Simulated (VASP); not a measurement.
# BSbH2 in VASP: a series of runs, part 2 of 2

VASP 6.6.1. The steps go on from the part before.

**5. Single point, PBE+D3(BJ)**

This run uses another cell than the first one, of 96.47 Å³/atom, 1.085 times its volume.

Contents of INCAR:

```
PREC     = Accurate       # precision mode
ENCUT    = 420            # plane-wave cutoff, eV
EDIFF    = 1E-6           # SCF threshold, eV
ISMEAR   = 0              # smearing method
SIGMA    = 0.02           # smearing width, eV
LREAL    = False          # projectors in reciprocal space
LASPH    = True           # aspherical terms in the spheres
NELM     = 120            # most SCF steps
ALGO     = Normal         # electronic algorithm
ISIF     = 2              # what is computed and relaxed
LWAVE    = False          # write WAVECAR
LCHARG   = True           # write CHGCAR
LDIPOL   = True         
IDIPOL   = 3            
DIPOL    = 0.5 0.5 0.496
GGA      = PE             # functional
IVDW     = 12             # dispersion correction
LELF     = True           # ELF
LVHAR    = True         
LVACPOTAV= True         
NBANDS   = 13             # bands
GGA_COMPAT= False        
NELMDL   = -8
```

Contents of KPOINTS:

```
regular mesh
0
Gamma
  9 9 1
```

Contents of POSCAR:

```
BSbH2
1.0
    3.7315640658      0.0000000000      0.0000000000
   -1.8657820329      3.2316292768      0.0000000000
    0.0000000000      0.0000000000     32.0000000000
B Sb H
1 1 2
Direct
    0.3333333333      0.6666666667      0.5095889942
    0.6666666667      0.3333333333      0.4897353993
    0.3333333333      0.6666666667      0.5473181306
    0.6666666667      0.3333333333      0.4361699760
```

Started as:

```
> cat potpaw_PBE.64/B/POTCAR potpaw_PBE.64/Sb/POTCAR potpaw_PBE.64/H/POTCAR > POTCAR
> mpirun -np 1 vasp_std > vasp.out
```

Wall time 87 s (1 thread of Intel Xeon 6975P-C (Granite Rapids), shared host); peak memory 0.43 GiB.

It converged, with:

```
Free energy                            : -17.2773 eV
Largest force                          : 0.128 eV/Å
Band gap on the k mesh                 : 2.69 eV, direct
Dispersion energy per atom             : -0.097 eV
Ionisation potential of the upper face : 4.96 eV
```

Forces on the atoms (eV/Å):
```
B    0.000  0.000  0.023
Sb   0.000  0.000  0.100
H    0.000  0.000  0.005
H    0.000  0.000 -0.128
```

Levels at points of the mesh, in eV from the valence-band top:
```tsv
k point	band 3	band 4	band 5	band 6	band 7	band 8
(0.00, 0.00, 0.00)	-2.53	0.00	0.00	2.69	3.72	4.41
```

Caveat: spin-orbit coupling is left out, which moves the levels of the heavy elements.

**6. Single point, PBE+D3(BJ) (biaxial strain +0.020, then relaxed in part)**

Contents of INCAR:

```
SYSTEM = BSbH2
  ALGO = Normal
  DIPOL = 0.5 0.5 0.496
  EDIFF = 1E-6
  ENCUT = 420
  GGA = PE
  GGA_COMPAT = .FALSE.
  IDIPOL = 3
  ISIF = 2
  ISMEAR = 0
  IVDW = 12
  LASPH = .TRUE.
  LCHARG = .FALSE.
  LDIPOL = .TRUE.
  LREAL = .FALSE.
  LWAVE = .FALSE.
  NBANDS = 13
  NELM = 120
  NELMDL = -8
  PREC = Accurate
  SIGMA = 0.02
```

Contents of KPOINTS:

```
k-points
0
G
  9 9 1
  0 0 0
```

Contents of POSCAR:

```
BSbH2
1.0
    3.8062635912      0.0000000000      0.0000000000
   -1.9031317956      3.2963209635      0.0000000000
    0.0000000000      0.0000000000     32.0000000000
B Sb H
1 1 2
Direct
    0.3333333333      0.6666666667      0.5093200923
    0.6666666667      0.3333333333      0.4900339944
    0.3333333333      0.6666666667      0.5470466035
    0.6666666667      0.3333333333      0.4364118098
```

Potentials or basis: VASP PAW PBE potentials, release 64 (B, Sb, H).

Started as:

```
> cat potpaw_PBE.64/B/POTCAR potpaw_PBE.64/Sb/POTCAR potpaw_PBE.64/H/POTCAR > POTCAR
> mpirun -np 1 vasp_std > vasp.out
```

OUTCAR:

```text
SYSTEM = BSbH2
   EDIFF = 1E-6
   ENCUT = 420
   GGA = PE
   ISIF = 2
   ISMEAR = 0
   IVDW = 12
   LASPH = .TRUE.
   LREAL = .FALSE.
   NELM = 120
   NELMDL = -8
   PREC = Accurate
 IVDW          = 12

 ion  position               nearest neighbor table
   1  0.333  0.667  0.509-   3 1.21   2 2.28   2 2.28   2 2.28
   2  0.667  0.333  0.490-   4 1.72   1 2.28   1 2.28   1 2.28
   3  0.333  0.667  0.547-   1 1.21
   4  0.667  0.333  0.436-   2 1.72

  LATTYP: Found a hexagonal cell.
 ALAT       =     3.8062635912
 C/A-ratio  =     8.4071949389

  Lattice vectors:

 A1 = (   3.8062635912,   0.0000000000,   0.0000000000)
 A2 = (  -1.9031317956,   3.2963209635,   0.0000000000)
 A3 = (   0.0000000000,   0.0000000000,  32.0000000000)

Analysis of symmetry for initial positions (statically):
=====================================================================
 Subroutine PRICEL returns:
 Original cell was already a primitive cell.

 Routine SETGRP: Setting up the symmetry group for a
 hexagonal supercell.

[... 181 lines left out ...]
     13       1.6783      0.00000
[... 162 lines left out ...]
  band No.  band energies     occupation
      1     -12.7832      2.00000
      2     -11.0492      2.00000
      3      -7.5903      2.00000
      4      -7.1759      2.00000
      5      -6.6778      2.00000
      6       0.6942      0.00000
      7       0.7135      0.00000
      8       2.1089      0.00000
      9       2.6794      0.00000
     10       3.9714      0.00000
     11       4.2749      0.00000
     12       4.6874      0.00000
     13       4.8721      0.00000

------------------------ aborting loop because EDIFF is reached ----------------------------------------

 vacuum level on the upper side and lower side of the slab       (xc-potential included)         0.131        -0.145

 Edisp (eV)   -0.37209

 E8    (eV) :    -0.1553

  FORCE on cell =-STRESS in cart. coord.  units (eV):
  Direction    XX          YY          ZZ          XY          YZ          ZX
  --------------------------------------------------------------------------------------
  -------------------------------------------------------------------------------------
  Total      -1.19613    -1.19613     0.10967     0.00000     0.00000     0.00000
  in kB      -4.77320    -4.77320     0.43765     0.00000     0.00000     0.00000
  external pressure =       -3.04 kB  Pullay stress =        0.00 kB

 VOLUME and BASIS-vectors are now :
 -----------------------------------------------------------------------------
  energy-cutoff  :      420.00
  volume of cell :      401.49
      direct lattice vectors                 reciprocal lattice vectors
     3.806263591  0.000000000  0.000000000     0.262724842  0.151684258  0.000000000
    -1.903131796  3.296320963  0.000000000     0.000000000  0.303368516  0.000000000
     0.000000000  0.000000000 32.000000000     0.000000000  0.000000000  0.031250000

 POSITION                                       TOTAL-FORCE (eV/Angst)
 -----------------------------------------------------------------------------------
     -0.00000      2.19755     16.29824        -0.000000      0.000000     -0.003796
      1.90313      1.09877     15.68109        -0.000000      0.000000      0.083844
     -0.00000      2.19755     17.50549         0.000000     -0.000000      0.018793
      1.90313      1.09877     13.96518         0.000000     -0.000000     -0.098842
 -----------------------------------------------------------------------------------
    total drift:                               -0.000000     -0.000000      0.000085

  FREE ENERGIE OF THE ION-ELECTRON SYSTEM (eV)
  ---------------------------------------------------
  free  energy   TOTEN  =       -17.2575102236 eV

  energy  without entropy=      -17.2575102236  energy(sigma->0) =      -17.25751022

 vacuum level on the upper side and lower side of the slab         1.257         0.975
```

OSZICAR:

```text
N       E                     dE             d eps       ncg     rms          rms(c)
DAV:   1     0.494201154412E+02    0.49420E+02   -0.24917E+03   312   0.408E+02
DAV:   2    -0.119436500108E+02   -0.61364E+02   -0.53540E+02   480   0.851E+01
DAV:   3    -0.185099802158E+02   -0.65663E+01   -0.65241E+01   422   0.360E+01
[... 18 lines left out ...]
DAV:  22    -0.168854099800E+02   -0.34844E-04   -0.19131E-06   362   0.417E-03    0.727E-04
DAV:  23    -0.168854131170E+02   -0.31369E-05   -0.49216E-08   515   0.102E-03    0.474E-04
DAV:  24    -0.168854186967E+02   -0.55798E-05   -0.14555E-07   397   0.126E-03    0.457E-04
DAV:  25    -0.168854197833E+02   -0.10866E-05   -0.27138E-08   459   0.555E-04    0.246E-04
DAV:  26    -0.168854204124E+02   -0.62914E-06   -0.71897E-09   407   0.376E-04
   1 F= -.17257510E+02 E0= -.17257510E+02  d E =-.947664E-18
```

Run time: 67 s. Hardware: 1 thread of Intel Xeon 6975P-C (Granite Rapids), shared host; peak memory 0.43 GiB.

What came out:

```yaml
Free_energy: -17.2575 eV
Largest_force: 0.099 eV/Å
Band_gap_on_the_k_mesh: 2.37 eV, direct
Dispersion_energy_per_atom: -0.093 eV
```

Forces in eV/Å, atoms in the order of the input:
```
B    0.000  0.000 -0.004
Sb   0.000  0.000  0.084
H    0.000  0.000  0.019
H    0.000  0.000 -0.099
```

Caveat: the cell differs from its parent crystal (biaxial strain +0.020, then relaxed in part); spin-orbit coupling is left out, which moves the levels of the heavy elements.

**7. Summary**

```tsv
cell	gap on the mesh (eV)	largest force (eV/Å)
a = 3.582, b = 3.582, c = 32.000 Å, angles 90.0, 90.0, 120.0°, 4 atoms	2.74	0.11
a = 3.657, b = 3.657, c = 32.000 Å, angles 90.0, 90.0, 120.0°, 4 atoms	2.76	0.11
a = 3.732, b = 3.732, c = 32.000 Å, angles 90.0, 90.0, 120.0°, 4 atoms	2.69	0.13
a = 3.806, b = 3.806, c = 32.000 Å, angles 90.0, 90.0, 120.0°, 4 atoms	2.37	0.10
```

Alike in all rows: task single point; level PBE+D3(BJ); potentials or basis VASP PAW PBE potentials, release 64 (B, Sb, H); no spin polarisation; k mesh 9 × 9 × 1; cutoff (eV) 420; smearing gaussian 0.02 eV.

Caveats: spin-orbit coupling is left out, which moves the levels of the heavy elements.

Absolute energies hang on the potentials; compare differences alone.
